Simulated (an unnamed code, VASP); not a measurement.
One calculation of BP, two programs

INCAR

```
SYSTEM = BP
  PREC = Accurate
  ENCUT = 500
  EDIFF = 1E-6
  ISMEAR = 1
  SIGMA = 0.053
  LREAL = .FALSE.
  LASPH = .TRUE.
  NELM = 120
  ALGO = Normal
  ISIF = 2
  LWAVE = .FALSE.
  LCHARG = .TRUE.
  GGA = RE
  LELF = .TRUE.
  LVHAR = .TRUE.
  NBANDS = 11
  GGA_COMPAT = .FALSE.
```

Contents of KPOINTS:

```
regular mesh
0
G
  7 7 7
  0 0 0
```

File POSCAR:

```
BP
1.0
    0.0000000000      2.3783720000      2.3783720000
    2.3783720000      0.0000000000      2.3783720000
    2.3783720000      2.3783720000      0.0000000000
P B
1 1
Direct
    0.2500000000      0.2500000000      0.2500000000
    0.0000000000      0.0000000000      0.0000000000
```

Input for the unnamed code:

```yaml
crystal:
  lattice:
    - [0.0, 2.378372, 2.378372]
    - [2.378372, 0.0, 2.378372]
    - [2.378372, 2.378372, 0.0]
  atoms:
    - { symbol: P, position: [0.25, 0.25, 0.25] }
    - { symbol: B, position: [0.0, 0.0, 0.0] }
  symmetry: { tolerance: 0.0003 }
kpoints:
  mp_grid: { grid: [7, 7, 7], shift: [0, 0, 0] }
magnetization:
  spin_polarized: false
scf:
  occupations: { method: methfessel_paxton, width: 0.053 }
  mixing: { preconditioner: kerker }
hamiltonian:
  pseudopotentials: { kind: paw }
  xc: revpbe
basis:
  ecutwfc: 420
  xc_grid: 3
output:
  forces: true
  stress: true
  eigenvalues: true
```

Alike in both runs: task single point; functional revPBE; k mesh 7 × 7 × 7; occupations methfessel-paxton of order 1, width 0.053 eV; no spin polarisation.

|  | VASP | unnamed code |
| --- | --- | --- |
| version | VASP 6.6.1 | unnamed code |
| potentials or method | VASP PAW PBE potentials, release 64 (P, B), cutoff 500 eV | PAW plane waves |
| valence electrons in the cell | 8 | 8 |

The unnamed code gave:

```
gap on the k mesh at the Fermi level (eV) : 1.47
pressure (GPa)                            : -15.0
```

Question: Which values does VASP return?

Answer: gap on the k mesh at the Fermi level (eV): 1.46; pressure (GPa): -15.2.

VASP's potentials were made for PBE, not for revPBE.
